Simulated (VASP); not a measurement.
# SiGe4Pt (F-43m) in VASP: single point with PBE

Aim: the single point of SiGe4Pt with PBE.

All numbers are computed with VASP 6.6.1; they aren't measurements. Logs are shortened: lines on timing, memory, paths and dates and some standing lists are left out, and cuts for length are marked.

### 1 The cell of the first run

Symmetry: F-43m, No. 216, cubic system. The conventional cell has a = 7.686 Å, b = 7.686 Å, c = 7.686 Å, α = 90.00°, β = 90.00°, γ = 90.00°. Si (site symmetry -43m) has 12 Ge at 3.19 Å and 4 Pt at 3.33 Å within 4.2 Å. Ge (site symmetry 3m) has 6 Ge at 2.71 to 2.72 Å and 3 Si at 3.19 Å and 3 Pt at 3.19 Å within 3.6 Å. Pt (site symmetry -43m) has 12 Ge at 3.19 Å and 4 Si at 3.33 Å within 4.2 Å.

### 2 Single point, PBE

The input, POSCAR:

```
SiGe4Pt
1.0
    0.0000000000      3.8430162824      3.8430162824
    3.8430162824      0.0000000000      3.8430162824
    3.8430162824      3.8430162824      0.0000000000
Si Ge Pt
1 4 1
Direct
    0.2500000000      0.2500000000      0.2500000000
    0.1260385053      0.6246538316      0.6246538316
    0.6246538316      0.6246538316      0.6246538316
    0.6246538316      0.1260385053      0.6246538316
    0.6246538316      0.6246538316      0.1260385053
    0.0000000000      0.0000000000      0.0000000000
```

The input, INCAR.step1:

```
SYSTEM = SiGe4Pt
  PREC = Accurate
  ENCUT = 520
  EDIFF = 1E-6
  ISMEAR = 0
  SIGMA = 0.1
  LREAL = .FALSE.
  LASPH = .TRUE.
  NELM = 80
  ALGO = Normal
  ISIF = 2
  LWAVE = .FALSE.
  LCHARG = .TRUE.
  LMAXMIX = 4
  GGA = PE
  NBANDS = 44
```

The input, KPOINTS.step1:

```
Automatic mesh
0
G
  8 8 8
  0 0 0
```

The input, INCAR.step2:

```
SYSTEM = SiGe4Pt
  PREC = Accurate
  ENCUT = 520
  EDIFF = 1E-6
  ISMEAR = -5
  SIGMA = 0.1
  LREAL = .FALSE.
  LASPH = .TRUE.
  NELM = 80
  ALGO = Normal
  ISIF = 2
  LWAVE = .FALSE.
  LCHARG = .FALSE.
  LMAXMIX = 4
  GGA = PE
  LORBIT = 11
  NEDOS = 1001
  ICHARG = 11
```

The input, KPOINTS.step2:

```
Automatic mesh
0
G
  12 12 12
  0 0 0
```

Potentials or basis: VASP PAW PBE potentials, release 64 (Si, Ge_d, Pt).

Command:

```bash
$ cat potpaw_PBE.64/Si/POTCAR potpaw_PBE.64/Ge_d/POTCAR potpaw_PBE.64/Pt/POTCAR > POTCAR
$ cp INCAR.step1 INCAR
$ cp KPOINTS.step1 KPOINTS
$ mpirun -np 1 vasp_std > vasp.out
$ cp INCAR.step2 INCAR
$ cp KPOINTS.step2 KPOINTS
$ mpirun -np 1 vasp_std > vasp.out
```

OUTCAR:

```text
SYSTEM = SiGe4Pt
   PREC = Accurate
   ENCUT = 520
   EDIFF = 1E-6
   ISMEAR = -5
   LREAL = .FALSE.
   LASPH = .TRUE.
   NELM = 80
   ISIF = 2
   GGA = PE
   LORBIT = 11
   ICHARG = 11

 ion  position               nearest neighbor table
   1  0.250  0.250  0.250-
   2  0.126  0.625  0.625-   3 2.71   4 2.71   5 2.71   4 2.72   5 2.72   3 2.72   6 3.19   6 3.19
                             6 3.19
   3  0.625  0.625  0.625-   2 2.71   4 2.71   5 2.71   2 2.72   4 2.72   5 2.72   6 3.19   6 3.19
                             6 3.19
   4  0.625  0.126  0.625-   2 2.71   3 2.71   5 2.71   2 2.72   5 2.72   3 2.72   6 3.19   6 3.19
                             6 3.19
   5  0.625  0.625  0.126-   2 2.71   3 2.71   4 2.71   4 2.72   2 2.72   3 2.72   6 3.19   6 3.19
                             6 3.19
   6  0.000  0.000  0.000-   2 3.19   4 3.19   5 3.19   3 3.19   3 3.19   3 3.19   2 3.19   5 3.19
                             4 3.19   2 3.19   4 3.19   5 3.19

  LATTYP: Found a face centered cubic cell.
 ALAT       =     7.6860325648

  Lattice vectors:

 A1 = (   0.0000000000,   3.8430162824,   3.8430162824)
 A2 = (   3.8430162824,   0.0000000000,   3.8430162824)
 A3 = (   3.8430162824,   3.8430162824,   0.0000000000)

Analysis of symmetry for initial positions (statically):
=====================================================================
 Subroutine PRICEL returns:
 Original cell was already a primitive cell.

 Routine SETGRP: Setting up the symmetry group for a
 face centered cubic supercell.

 Subroutine GETGRP returns: Found 24 space group operations
 (whereof 24 operations were pure point group operations)
 out of a pool of 48 trial point group operations.

The static configuration has the point symmetry T_d .

Analysis of symmetry for dynamics (positions and initial velocities):
=====================================================================
 Subroutine PRICEL returns:
 Original cell was already a primitive cell.

 Routine SETGRP: Setting up the symmetry group for a
 face centered cubic supercell.

 Subroutine GETGRP returns: Found 24 space group operations
 (whereof 24 operations were pure point group operations)
 out of a pool of 48 trial point group operations.

The dynamic configuration has the point symmetry T_d .

 Subroutine INISYM returns: Found 24 space group operations
 (whereof 24 operations are pure point group operations),
 and found     1 'primitive' translations

----------------------------------------------------------------------------------------

                                     Primitive cell

  volume of cell :     113.5133

  direct lattice vectors                    reciprocal lattice vectors
     0.000000000  3.843016282  3.843016282    -0.130106136  0.130106136  0.130106136
     3.843016282  0.000000000  3.843016282     0.130106136 -0.130106136  0.130106136
     3.843016282  3.843016282  0.000000000     0.130106136  0.130106136 -0.130106136

  length of vectors
     5.434845747  5.434845747  5.434845747     0.225350438  0.225350438  0.225350438

  position of ions in fractional coordinates (direct lattice)
     0.250000000  0.250000000  0.250000000
     0.126038505  0.624653832  0.624653832
     0.624653832  0.624653832  0.624653832
     0.624653832  0.126038505  0.624653832
     0.624653832  0.624653832  0.126038505
     0.000000000  0.000000000  0.000000000

  ion indices of the primitive-cell ions
   primitive index   ion index
                 1           1
                 2           2
                 3           3
                 4           4
                 5           5
                 6           6

----------------------------------------------------------------------------------------

 KPOINTS: Automatic mesh

Automatic generation of k-mesh.
 Grid dimensions read from file:
 generate k-points for:   12   12   12

 Generating k-lattice:

  Cartesian coordinates                     Fractional coordinates (reciprocal lattice)
    -0.010842178  0.010842178  0.010842178     0.083333333  0.000000000  0.000000000
     0.010842178 -0.010842178  0.010842178     0.000000000  0.083333333  0.000000000
     0.010842178  0.010842178 -0.010842178     0.000000000  0.000000000  0.083333333

  Length of vectors
     0.018779203  0.018779203  0.018779203

  Shift w.r.t. Gamma in fractional coordinates (k-lattice)
     0.000000000  0.000000000  0.000000000

 TETIRR: Found    247 inequivalent tetrahedra from    10368

 Subroutine IBZKPT returns following result:
 ===========================================

 Found     72 irreducible k-points:

 Following reciprocal coordinates:
            Coordinates               Weight
  0.000000  0.000000  0.000000      1.000000
  0.083333  0.000000  0.000000      8.000000
  0.166667  0.000000  0.000000      8.000000
  0.250000  0.000000  0.000000      8.000000
  0.333333  0.000000  0.000000      8.000000
  0.416667  0.000000  0.000000      8.000000
[... 16 lines left out ...]
  0.500000  0.166667  0.000000     24.000000
 -0.416667  0.166667  0.000000     24.000000
 [... further k-points ...]
   k-points           NKPTS =     72   k-points in BZ     NKDIM =     72   number of bands    NBANDS=     42
   number of dos      NEDOS =   1001   number of ions     NIONS =      6
   total plane-waves  NPLWV =  64000
   dimension x,y,z NGX =    40 NGY =   40 NGZ =   40
   dimension x,y,z NGXF=    80 NGYF=   80 NGZF=   80
   ions per type =               1   4   1
   NGX,Y,Z   is equivalent  to a cutoff of  12.24, 12.24, 12.24 a.u.
   NGXF,Y,Z  is equivalent  to a cutoff of  24.47, 24.47, 24.47 a.u.
 SYSTEM =  SiGe4Pt
   PREC   = accura    normal or accurate (medium, high low for compatibility)
   ISTART =      0    job   : 0-new  1-cont  2-samecut
   ICHARG =     11    charge: 1-file 2-atom 10-const
   ISPIN  =      1    spin polarized calculation?
   LNONCOLLINEAR =      F non collinear calculations
   LSORBIT =      F    spin-orbit coupling
   LASPH  =      T    aspherical Exc in radial PAW
   ENCUT  =  520.0 eV  38.22 Ry    6.18 a.u.  10.11 10.11 10.11*2*pi/ulx,y,z
   NELM   =     80;   NELMIN=  2; NELMDL=  0     # of ELM steps
   EDIFF  = 0.1E-05   stopping-criterion for ELM
   LREAL  =      F    real-space projection
   EDIFFG = 0.1E-04   stopping-criterion for IOM
   NSW    =      0    number of steps for IOM
   IBRION =     -1    ionic relax: 0-MD 1-quasi-New 2-CG
   NFREE  =      0    steps in history (QN), initial steepest desc. (CG)
   ISIF   =      2    stress and relaxation
   ISYM   =      2    0-nonsym 1-usesym 2-fastsym
   POTIM  = 0.5000    time-step for ionic-motion
   TEBEG  =    0.0;   TEEND  =   0.0 temperature during run
   PSTRESS=    0.0 pullay stress
   NELECT =      70.0000    total number of electrons
   NUPDOWN=      -1.0000    fix difference up-down
   EMIN   =  10.00;   EMAX   =-10.00  energy-range for DOS
   EFERMI =   0.00;   METHOD = LEGACY
   ISMEAR =    -5;   SIGMA  =   0.10  broadening in eV -4-tet -1-fermi 0-gaus
   EFERMI_NEDOS =   21; number of points for ismear=-14 and -15
   IALGO  =     38    algorithm
   IMIX   =      4    mixing-type and parameters
     AMIX     =   0.40;   BMIX     =  1.00
     AMIX_MAG =   1.60;   BMIX_MAG =  1.00
  volume/ion in A,a.u.               =      18.92       127.67
  Fermi-wavevector in a.u.,A,eV,Ry     =   1.393452  2.633242 26.418541  1.941708
  Thomas-Fermi vector in A             =   2.517097
   LORBIT       =     11    0 simple, 1 ext, 2 COOP (PROOUT), +10 PAW based schemes
   GGA     = PE    functional components
   LHFCALC =     F    Hartree Fock is set to
   AEXX    =    0.0000 exact exchange contribution
   IVDW    =     0    specifies the selected vdW correction
   LEPSILON=     F    determine dielectric tensor
   LRPA    =     F    only Hartree local field effects (RPA)
 non-spin polarized calculation
 Fermi weights with tetrahedron method with Bloechl corrections
  energy-cutoff  :      520.00
  volume of cell :      113.51
 maximum number of plane-waves:      3119

 number of electron      69.9999955 magnetization

 Free energy of the ion-electron system (eV)
  ---------------------------------------------------
  ext. energy  EPLUGINS =         0.00000000
  ---------------------------------------------------
  free energy    TOTEN  =       -26.02762438 eV

  energy without entropy =      -26.02762438  energy(sigma->0) =      -26.02762438

 E-fermi :   7.0270     XC(G=0): -11.2029

 val. band max:        7.1042047427   @ k =  -0.2500   0.5000   0.2500
 cond. band min:       6.9481551405   @ k =  -0.4167   0.2500   0.0000
 fundamental gap:     -0.1560496022
 Fermi energy:         7.0269785651

 k-point     1 :       0.0000    0.0000    0.0000
  band No.  band energies     occupation
      1     -18.0091      2.00000
      2     -17.9459      2.00000
      3     -17.9459      2.00000
      4     -17.9450      2.00000
      5     -17.9450      2.00000
      6     -17.9450      2.00000
[... 34 lines left out ...]
     41      13.6514      0.00000
     42      13.6572      0.00000

 k-point     2 :       0.0833    0.0000    0.0000
  band No.  band energies     occupation
      1     -18.0062      2.00000
      2     -17.9452      2.00000
      3     -17.9452      2.00000
      4     -17.9441      2.00000
      5     -17.9416      2.00000
      6     -17.9416      2.00000
[... 979 lines left out ...]
     41      10.5446      0.00000
     42      10.6531      0.00000

 k-point    24 :      -0.4167    0.1667    0.0000
  band No.  band energies     occupation
      1     -17.9609      2.00000
      2     -17.9367      2.00000
      3     -17.9264      2.00000
      4     -17.9044      2.00000
      5     -17.8624      2.00000
      6     -17.8596      2.00000
[... 34 lines left out ...]
     41      10.4724      0.00000
     42      10.9540      0.00000

 [... further k-points ...]

------------------------ aborting loop because EDIFF is reached ----------------------------------------

  FORCE on cell =-STRESS in cart. coord.  units (eV):
  Direction    XX          YY          ZZ          XY          YZ          ZX
  --------------------------------------------------------------------------------------
  -------------------------------------------------------------------------------------
  Total       -0.8014945     -0.8014945     -0.8014945      0.0000000      0.0000000     -0.0000000
  in kB      -11.3126527    -11.3126527    -11.3126527      0.0000000      0.0000000     -0.0000000
  external PRESSURE =     -11.3126527 kB  Pullay stress =       0.0000000 kB

 VOLUME and BASIS-vectors are now :
 -----------------------------------------------------------------------------
  energy-cutoff  :      520.00
  volume of cell :      113.51
      direct lattice vectors                 reciprocal lattice vectors
     0.000000000  3.843016282  3.843016282    -0.130106136  0.130106136  0.130106136
     3.843016282  0.000000000  3.843016282     0.130106136 -0.130106136  0.130106136
     3.843016282  3.843016282  0.000000000     0.130106136  0.130106136 -0.130106136

 POSITION                                       TOTAL-FORCE (eV/Angst)
 -----------------------------------------------------------------------------------
      1.92151      1.92151      1.92151        -0.000000      0.000000      0.000000
      4.80111      2.88492      2.88492         0.007900     -0.007900     -0.007900
      4.80111      4.80111      4.80111         0.007900      0.007900      0.007900
      2.88492      4.80111      2.88492        -0.007900      0.007900     -0.007900
      2.88492      2.88492      4.80111        -0.007900     -0.007900      0.007900
      0.00000      0.00000      0.00000         0.000000      0.000000      0.000000
 -----------------------------------------------------------------------------------
    total drift:                               -0.028828     -0.028828     -0.028828

  FREE ENERGIE OF THE ION-ELECTRON SYSTEM (eV)
  ---------------------------------------------------
  free  energy   TOTEN  =       -26.0276243822 eV

  energy  without entropy=      -26.0276243822  energy(sigma->0) =      -26.02762438

 total charge

# of ion       s       p       d       tot
------------------------------------------
    1        0.943   0.537   0.000   1.479
    2        1.273   0.921  10.046  12.240
    3        1.273   0.921  10.046  12.240
    4        1.273   0.921  10.046  12.240
    5        1.273   0.921  10.046  12.240
    6        0.566   0.220   8.121   8.907
--------------------------------------------------
tot          6.601   4.440  48.304  59.345
```

Wall time 5.1 min (1 thread of AMD EPYC 7R13 (Zen 3), shared host); peak memory 0.4 GiB.

Results:

| Item | Value |
| --- | --- |
| Valence electrons inside the program's atomic spheres | Si 1.48; Ge 12.24; Pt 8.91 |

Caveat: spin-orbit coupling is left out, which moves the levels of the heavy elements.
